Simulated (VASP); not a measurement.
# Au (Pm-3m) in VASP: a series of runs, part 2 of 2

VASP 6.6.1.

## (4) Relaxation of cell and atoms, PBE

This run uses another cell than the first one, of 20.40 Å³/atom, 0.983 times its volume.

INCAR reads:

```
SYSTEM = Au
PREC = Accurate
ENCUT = 500
EDIFF = 1E-7
ISMEAR = 0
SIGMA = 0.1
LREAL = .FALSE.
LASPH = .TRUE.
NELM = 120
ALGO = Normal
ISIF = 3
LWAVE = .FALSE.
LCHARG = .FALSE.
GGA = PE
IBRION = 2
NSW = 90
EDIFFG = -0.025
GGA_COMPAT = .FALSE.
NELMIN = 4
```

KPOINTS reads:

```
Automatic mesh
0
G
  12 12 12
  0 0 0
```

POSCAR reads:

```
Au
1.0
    2.7324113717      0.0000000000      0.0000000000
    0.0000000000      2.7324113717      0.0000000000
    0.0000000000      0.0000000000      2.7324113717
Au
1
Direct
    0.5000000000      0.5000000000      0.5000000000
```

Potentials or basis: VASP PAW PBE potentials, release 64 (Au).

On the command line:

```sh
$ cat potpaw_PBE.64/Au/POTCAR > POTCAR
$ mpirun -np 1 vasp_std > vasp.out
```

OUTCAR:

```text
SYSTEM = Au
   PREC = Accurate
   ENCUT = 500
   EDIFF = 1E-7
   ISMEAR = 0
   LREAL = .FALSE.
   LASPH = .TRUE.
   NELM = 120
   ISIF = 3
   GGA = PE
   IBRION = 2
   NSW = 90
   EDIFFG = -0.025
   NELMIN = 4

 ion  position               nearest neighbor table
   1  0.500  0.500  0.500-

  LATTYP: Found a simple cubic cell.
 ALAT       =     2.7324113717

  Lattice vectors:

 A1 = (   2.7324113717,   0.0000000000,   0.0000000000)
 A2 = (   0.0000000000,   2.7324113717,   0.0000000000)
 A3 = (   0.0000000000,   0.0000000000,   2.7324113717)

Analysis of symmetry for initial positions (statically):
=====================================================================
 Subroutine PRICEL returns:
 Original cell was already a primitive cell.

 Routine SETGRP: Setting up the symmetry group for a
 simple cubic supercell.

 Subroutine GETGRP returns: Found 48 space group operations
 (whereof 48 operations were pure point group operations)
 out of a pool of 48 trial point group operations.

The static configuration has the point symmetry O_h .

Analysis of symmetry for dynamics (positions and initial velocities):
=====================================================================
 Subroutine PRICEL returns:
 Original cell was already a primitive cell.

 Routine SETGRP: Setting up the symmetry group for a
 simple cubic supercell.

 Subroutine GETGRP returns: Found 48 space group operations
 (whereof 48 operations were pure point group operations)
 out of a pool of 48 trial point group operations.

The dynamic configuration has the point symmetry O_h .

 Subroutine INISYM returns: Found 48 space group operations
 (whereof 48 operations are pure point group operations),
 and found     1 'primitive' translations

----------------------------------------------------------------------------------------

[... 119 lines left out ...]
   LEPSILON=     F    determine dielectric tensor
   LRPA    =     F    only Hartree local field effects (RPA)
 conjugate gradient relaxation of ions
 non-spin polarized calculation
 Gauss-broadening in eV      SIGMA  =   0.10
  energy-cutoff  :      500.00
  volume of cell :       20.40
 maximum number of plane-waves:       552
 NGX is ok and might be reduce to    20
   NGX =  9   NGY =  9   NGZ =  9

--------------------------------------- Ionic step        1  -------------------------------------------

 number of electron      10.9999996 magnetization

 Free energy of the ion-electron system (eV)
  ---------------------------------------------------
  ext. energy  EPLUGINS =         0.00000000
  ---------------------------------------------------
  free energy    TOTEN  =        -3.01964164 eV

  energy without entropy =       -3.01802807  energy(sigma->0) =       -3.01883485

------------------------ aborting loop because EDIFF is reached ----------------------------------------

  FORCE on cell =-STRESS in cart. coord.  units (eV):
  Direction    XX          YY          ZZ          XY          YZ          ZX
  --------------------------------------------------------------------------------------
  -------------------------------------------------------------------------------------
  Total        0.2087346      0.2087346      0.2087346      0.0000000      0.0000000      0.0000000
  in kB       16.3933129     16.3933129     16.3933129      0.0000000      0.0000000      0.0000000
  external PRESSURE =      16.3933129 kB  Pullay stress =       0.0000000 kB
[... 57 lines left out ...]
--------------------------------------- Ionic step        3  -------------------------------------------

 number of electron      10.9999996 magnetization

 Free energy of the ion-electron system (eV)
  ---------------------------------------------------
  ext. energy  EPLUGINS =         0.00000000
  ---------------------------------------------------
  free energy    TOTEN  =        -3.02118207 eV

  energy without entropy =       -3.01932204  energy(sigma->0) =       -3.02025206

 E-fermi :   6.3281     XC(G=0): -11.4400

 val. band max:        6.2957813758   @ k =   0.5000   0.0833   0.0000
 cond. band min:       6.3675500407   @ k =   0.4167   0.1667   0.1667
 fundamental gap:      0.0717686649
 Fermi energy:         6.3281391218

 k-point     1 :       0.0000    0.0000    0.0000
  band No.  band energies     occupation
      1      -1.4635      2.00000
      2       0.6847      2.00000
      3       0.6847      2.00000
      4       4.8609      2.00000
      5       4.8609      2.00000
      6       4.8609      2.00000
      7      20.1568      0.00000
      8      20.1568      0.00000
      9      20.1568      0.00000
[... 265 lines left out ...]
 k-point    24 :       0.4167    0.3333    0.0000
  band No.  band energies     occupation
      1       1.1894      2.00000
      2       1.3344      2.00000
      3       3.7010      2.00000
      4       3.9711      2.00000
      5       4.1925      2.00000
      6       6.8777      0.00000
      7      11.2546      0.00000
      8      15.8667      0.00000
      9      20.0476      0.00000

 [... further k-points ...]
[... 5 lines left out ...]
  --------------------------------------------------------------------------------------
  -------------------------------------------------------------------------------------
  Total        0.0009250      0.0009250      0.0009250      0.0000000      0.0000000      0.0000000
  in kB        0.0715647      0.0715647      0.0715647      0.0000000      0.0000000      0.0000000
  external PRESSURE =       0.0715647 kB  Pullay stress =       0.0000000 kB
[... 16 lines left out ...]
  FREE ENERGIE OF THE ION-ELECTRON SYSTEM (eV)
  ---------------------------------------------------
  free  energy   TOTEN  =        -3.0211820728 eV

  energy  without entropy=       -3.0193220442  energy(sigma->0) =       -3.02025206

 reached required accuracy - stopping structural energy minimisation
```

OSZICAR:

```text
N       E                     dE             d eps       ncg     rms          rms(c)
DAV:   1     0.419255359986E+02    0.41926E+02   -0.56635E+03  1560   0.105E+03
DAV:   2    -0.290823776841E+01   -0.44834E+02   -0.42676E+02  1571   0.190E+02
DAV:   3    -0.329602564645E+01   -0.38779E+00   -0.38685E+00  1702   0.191E+01
[... 20 lines left out ...]
DAV:   2    -0.302176731823E+01    0.31172E-01   -0.12165E-01  1526   0.326E+00    0.370E-01
DAV:   3    -0.302112470387E+01    0.64261E-03   -0.33714E-03  1552   0.514E-01    0.288E-01
DAV:   4    -0.302118166786E+01   -0.56964E-04   -0.29861E-04  1552   0.124E-01    0.140E-02
DAV:   5    -0.302118055489E+01    0.11130E-05   -0.35637E-06  1641   0.172E-02    0.304E-03
DAV:   6    -0.302118204600E+01   -0.14911E-05   -0.48896E-07  1578   0.590E-03    0.844E-04
DAV:   7    -0.302118207278E+01   -0.26780E-07   -0.16438E-08   853   0.123E-03
   3 F= -.30211821E+01 E0= -.30202521E+01  d E =-.154044E-02
```

Wall time 11 s (1 thread of Intel Xeon 6975P-C (Granite Rapids), shared host); peak memory 0.14 GiB.

Results:

```yaml
Free_energy: -3.0212 eV
Relaxed_volume: 20.71 Å³/atom
Relaxed_cell: a = 2.746 Å, b = 2.746 Å, c = 2.746 Å, α = 90.00°, β = 90.00°, γ = 90.00°
Space_group_after_relaxing_to_0.05_Å: Pm-3m (No. 221)
Energy_gained_by_relaxing: 1.5 meV/atom
Ionic_steps: 3
Pressure_after_relaxing: 0.0 GPa
```

Step by step:
```tsv
step	energy change (eV)	largest force (eV/Å)	pressure (GPa)	volume (Å³)
1	0.0000	0.0000	1.64	20.40
2	-0.0001	0.0000	-1.48	21.02
3	-0.0015	0.0000	0.01	20.71
```

Final structure:
```cif
data_structure
_symmetry_space_group_name_H-M 'P 1'
_symmetry_Int_Tables_number 1
_cell_length_a 2.7461
_cell_length_b 2.7461
_cell_length_c 2.7461
_cell_angle_alpha 90.000
_cell_angle_beta 90.000
_cell_angle_gamma 90.000
_cell_volume 20.71
loop_
_atom_site_label
_atom_site_type_symbol
_atom_site_fract_x
_atom_site_fract_y
_atom_site_fract_z
_atom_site_occupancy
Au1 Au 0.50000 0.50000 0.50000 1
```

Caveat: spin-orbit coupling is left out, which moves the levels of the heavy elements.

## (5) Summary

```csv
task,cell,k mesh,gap on the mesh (eV),pressure (GPa),relaxed volume (Å³/atom)
single point,"a = 2.748 Å, 1 atom",12 × 12 × 12,none,-0.2,-
relaxation of cell and atoms,"relaxed from a = 3.122 Å, 1 atom",6 × 6 × 6,none,0.0,20.40
relaxation of cell and atoms,"relaxed from a = 2.732 Å, 1 atom",12 × 12 × 12,none,0.0,20.71
```

Alike in all rows: level PBE; potentials or basis VASP PAW PBE potentials, release 64 (Au); no spin polarisation; cutoff (eV) 500; smearing gaussian 0.1 eV.

Caveats: spin-orbit coupling is left out, which moves the levels of the heavy elements; the volume moved by over 15 % at a fixed basis, so the end points are rough (some runs).

Absolute energies hang on the potentials; compare differences alone.
